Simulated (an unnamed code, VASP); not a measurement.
## AlCr in VASP and in the unnamed code

File POSCAR:

```
AlCr
1.0
    3.3090358100      0.0000000000      0.0000000000
   -1.6545179000      2.8657121400      0.0000000000
    0.0000000000      0.0000000000      5.2946700000
Cr Al
2 2
Direct
    0.3333000000      0.6667000000      0.0000000000
    0.6666000000      0.3333000000      0.5000000000
    0.3333000000      0.6667000000      0.3800000000
    0.6666000000      0.3333000000      0.8800000000
```

File INCAR.step1:

```
  PREC = Accurate
  ENCUT = 550
  ISMEAR = 1
  SIGMA = 0.0357
  LREAL = F
  LASPH = T
  NELM = 120
  NBANDS = 23
  GGA = PE
  ALGO = Normal
  EDIFF = 1E-5
  LWAVE = T
  LCHARG = F
  GGA_COMPAT = F
```

File INCAR.step2:

```
  PREC = Accurate
  ENCUT = 550
  EDIFF = 1E-6
  ISMEAR = 1
  SIGMA = 0.0357
  LREAL = F
  LASPH = T
  NELM = 120
  ALGO = Normal
  ISIF = 2
  LWAVE = F
  LCHARG = T
  METAGGA = R2SCAN
  LMIXTAU = T
  LELF = T
  LVHAR = T
  NBANDS = 23
  ISTART = 1
  GGA_COMPAT = F
```

Contents of KPOINTS:

```
Automatic mesh
0
Gamma
  9 9 5
```

Input for the unnamed code:

```yaml
crystal:
  lattice:
    - [3.30903581, 0.0, 0.0]
    - [-1.6545179, 2.86571214, 0.0]
    - [0.0, 0.0, 5.29467]
  atoms:
    - { symbol: Cr, position: [0.3333, 0.6667, 0.0] }
    - { symbol: Cr, position: [0.6666, 0.3333, 0.5] }
    - { symbol: Al, position: [0.3333, 0.6667, 0.38] }
    - { symbol: Al, position: [0.6666, 0.3333, 0.88] }
  symmetry: { tolerance: 0.0003 }
kpoints:
  mp_grid: { grid: [9, 9, 5], shift: [0, 0, 0] }
  band_path:
    path:
      - [0.0, 0.0, 0.0]
      - [0.4999998, 2.7e-07, 0.0]
      - [0.3333332, 0.33333373, 0.0]
      - [0.0, 0.0, 0.0]
      - [0.0, 0.0, 0.5]
      - [0.4999998, 2.7e-07, 0.5]
      - [0.3333332, 0.33333373, 0.5]
      - [0.0, 0.0, 0.5]
      - [0.4999998, 2.7e-07, 0.5]
      - [0.4999998, 2.7e-07, 0.0]
      - [0.3333332, 0.33333373, 0.5]
    npoints: 6
magnetization:
  spin_polarized: false
scf:
  occupations: { method: methfessel_paxton, width: 0.0357 }
  lower_state_search: "off"
  max_iter: 200
hamiltonian:
  pseudopotentials: { kind: paw }
  xc: r2scan
basis:
  ecutwfc: 500
  fft_grid_basis: typed
output:
  forces: true
  stress: true
  eigenvalues: true
  bader: true
  populations: true
  elf: true
  write_potential: true
  volumetric_format: npy
  dos:
    e_range: [-12, 8]
    de: 0.05
    projected: { site_lists: { Al: [Al], Cr: [Cr] } }
checkpoint:
  read: saved_state
```

Alike in both runs: task single point; functional r2SCAN; k mesh 9 × 9 × 5; occupations methfessel-paxton of order 1, width 0.0357 eV; no spin polarisation.

```csv
,VASP,unnamed code
version,VASP 6.6.1,unnamed code
potentials or method,"VASP PAW PBE potentials, release 64 (Cr_pv, Al)",PAW plane waves
plane-wave cutoff (eV),550,500
valence electrons in the cell,30,34
```

VASP gave:

- pressure (GPa): 78.3
- traceless stress, the component that is largest in VASP (GPa): -10.50
- rms of the force components (eV/Å): 0.528

Problem. What did the unnamed code give for the same quantities?

Solution. Pressure (GPa): 77.7; traceless stress, the component that is largest in VASP (GPa): -10.44; rms of the force components (eV/Å): 0.527.

VASP's potentials were made for PBE, not for r2SCAN. Atom by atom the forces differ by 0.003 eV/Å (rms over components). Both programs put the cell under a high pressure, so it lies far from rest at this level. VASP's potentials hold 30 valence electrons a cell and the unnamed code's 34, so a difference there can come from the potentials and not from the codes. The unnamed code's warnings: structure snapped to symmetry.
